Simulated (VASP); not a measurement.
A run of VASP 6.6.1 is set up as follows.

The input INCAR:

```
SYSTEM = Sm4TaI
PREC     = Accurate       ! precision mode
ENCUT    = 500            ! plane-wave cutoff, eV
EDIFF    = 1E-7           ! SCF threshold, eV
ISMEAR   = 0              ! smearing method
SIGMA    = 0.1            ! smearing width, eV
LREAL    = .False.        ! projectors in reciprocal space
LASPH    = .True.         ! aspherical terms in the spheres
NELM     = 200            ! most SCF steps
ALGO     = Normal         ! electronic algorithm
ISIF     = 3              ! what is computed and relaxed
LWAVE    = .False.        ! write WAVECAR
LCHARG   = .False.        ! write CHGCAR
GGA      = PE             ! functional
IBRION   = 2              ! ionic algorithm
NSW      = 90             ! ionic steps
EDIFFG   = -0.04          ! ionic threshold
GGA_COMPAT= .False.      
NELMIN   = 4            
LMAXMIX  = 6              ! l up to which the mixer works
```

The input KPOINTS:

```
Automatic mesh
0
Gamma
  4 4 4
  0 0 0
```

Contents of POSCAR:

```
Sm4TaI
1.0
    4.7443956400      0.0000000000      0.0000000000
    0.0000000000      4.7443956400      0.0000000000
    0.0000000000      0.0000000000      6.7177191000
Sm Ta I
4 1 1
Direct
    0.5000000000      0.0000000000      0.7458124800
    0.0000000000      0.5000000000      0.2541875200
    0.5000000000      0.0000000000      0.2541875200
    0.0000000000      0.5000000000      0.7458124800
    0.0000000000      0.0000000000      0.0000000000
    0.5000000000      0.5000000000      0.5000000000
```

Potentials or basis: VASP PAW PBE potentials, release 64 (Sm_3, Ta_pv, I), 4f in core.

The run is started by

```bash
$ cat potpaw_PBE.64/Sm_3/POTCAR potpaw_PBE.64/Ta_pv/POTCAR potpaw_PBE.64/I/POTCAR > POTCAR
$ mpirun -np 1 vasp_std > vasp.out
```

(1) Predict the relaxed volume.

(2) Estimate the relaxed cell.

Results:

(1) 33.62 Å³/atom.

(2) a = 5.194 Å, b = 5.194 Å, c = 7.476 Å, α = 90.00°, β = 90.00°, γ = 90.00°.

Caveat: the volume moved by over 15 % at a fixed basis, so the end points are rough; the run has no spin polarisation.

Timing: the PBE cell relaxation behind this (6 atoms in its input) took 6 min (wall time) on one MPI rank of Intel Xeon 6975P-C (Granite Rapids). The host was shared with other jobs.
